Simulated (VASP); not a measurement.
## CrO2 (fluorite type): single point with PBE

CrO2 (fluorite type):

```
CELL_PARAMETERS angstrom
0.00000 2.36449 2.36449
2.36449 0.00000 2.36449
2.36449 2.36449 0.00000
ATOMIC_POSITIONS crystal
Cr 0.00000 0.00000 0.00000
O 0.25000 0.25000 0.25000
O 0.75000 0.75000 0.75000
```

| Quantity | Value |
| --- | --- |
| Program | VASP 6.6.1 |
| Task | single point |
| Functional | PBE |
| Potentials or basis | VASP PAW PBE potentials, release 64 (Cr_pv, O) |
| Cutoff | 600 eV |
| k mesh | 40 × 40 × 40 |
| Occupations | fermi-dirac, width 0.0612256 eV |
| Spin | no spin polarisation |

| Property | Result |
| --- | --- |
| Pressure | -9.5 GPa |
| Band gap on the k mesh | zero (bands 12 and 13 overlap by 0.64 eV) |

Levels at points of the mesh, in eV from the Fermi level:
| k point | band 8 | band 9 | band 10 | band 11 | band 12 | band 13 | band 14 | band 15 | band 16 | band 17 |
| --- | --- | --- | --- | --- | --- | --- | --- | --- | --- | --- |
| (0.00, 0.00, 0.00) | -6.63 | -1.49 | -1.49 | -1.49 | -0.57 | -0.57 | 3.21 | 3.21 | 3.21 | 6.14 |
| (0.50, 0.00, 0.00) | -4.19 | -4.04 | -3.36 | -3.36 | -0.31 | -0.31 | 0.88 | 2.94 | 2.94 | 6.15 |
| (0.50, 0.50, 0.00) | -5.59 | -2.92 | -2.92 | -0.49 | -0.08 | 0.07 | 0.91 | 2.44 | 2.44 | 6.15 |

It took 16 min on 1 thread of Oxide Virtual Turin-like Processor, on a shared host, peak memory 0.92 GiB.

Caveat: the cell stands under tension; an empty level that is flat over the whole mesh can mark a ghost state of the potentials, or a narrow d or f band; the run has no spin polarisation; semilocal functionals often make such compounds metallic where correlation or magnetic order opens a gap, which also shifts bond lengths. With open d or f shells a metallic result of PBE can be an artefact of self-interaction; +U or a hybrid may open a gap.
